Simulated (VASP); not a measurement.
Set up this calculation in VASP 6.6.1, as the native input.

* Task: relaxation of cell and atoms
* Functional: PBE
* Potentials or basis: VASP PAW PBE potentials, release 64 (Sr_sv, Ir)
* Cutoff: 600 eV
* k mesh: 12 × 12 × 12
* Occupations: gaussian, width 0.1 eV
* Spin: no spin polarisation
* Dipole correction: no
* Further INCAR settings: ALGO = Fast; EDIFF = 1e-06; IBRION = 2; EDIFFG = -0.01; NSW = 100; ISIF = 3

The structure of SrIr3 lies in POSCAR:

```
SrIr3
1.0
    4.1443075111      0.0000000000      0.0000000000
    0.0000000000      4.1443075111      0.0000000000
    0.0000000000      0.0000000000      4.1443075111
Sr Ir
1 3
Direct
    0.0000000000      0.0000000000      0.0000000000
    0.0000000000      0.5000000000      0.5000000000
    0.5000000000      0.0000000000      0.5000000000
    0.5000000000      0.5000000000      0.0000000000
```

These files were run (other wordings do the same):

INCAR

```
SYSTEM = SrIr3
PREC     = Accurate       ! precision mode
ENCUT    = 600            ! plane-wave cutoff, eV
EDIFF    = 1E-6           ! SCF threshold, eV
ISMEAR   = 0              ! smearing method
SIGMA    = 0.1            ! smearing width, eV
LREAL    = .FALSE.        ! projectors in reciprocal space
LASPH    = .TRUE.         ! aspherical terms in the spheres
NELM     = 100            ! most SCF steps
ALGO     = Fast           ! electronic algorithm
ISIF     = 3              ! what is computed and relaxed
LWAVE    = .FALSE.        ! write WAVECAR
LCHARG   = .FALSE.        ! write CHGCAR
GGA      = PE             ! functional
IBRION   = 2              ! ionic algorithm
NSW      = 100            ! ionic steps
EDIFFG   = -0.01          ! ionic threshold
```

KPOINTS

```
regular mesh
0
G
  12 12 12
  0 0 0
```

Potentials or basis: VASP PAW PBE potentials, release 64 (Sr_sv, Ir).

The run is started by

```console
$ cat potpaw_PBE.64/Sr_sv/POTCAR potpaw_PBE.64/Ir/POTCAR > POTCAR
$ mpirun -np 1 vasp_std > vasp.out
```

Results of the run:

```yaml
Relaxed_volume: 17.66 Å³/atom
Relaxed_cell: a = 4.134 Å, b = 4.134 Å, c = 4.134 Å, α = 90.00°, β = 90.00°, γ = 90.00°
Space_group_after_relaxing_to_0.1_Å: Pm-3m (No. 221)
Energy_gained_by_relaxing: 0.5 meV/atom
Ionic_steps: 3
Pressure_after_relaxing: 0.0 GPa
Band_gap_on_the_k_mesh: zero (an odd number of electrons rules out a gap without spin polarisation)
```

Caveat: spin-orbit coupling is left out, which moves the levels of the heavy elements.

Wall time 4.2 min on 1 thread of Intel(R) Xeon(R) Platinum 8488C (Sapphire Rapids) (shared host), peak memory 0.33 GiB.
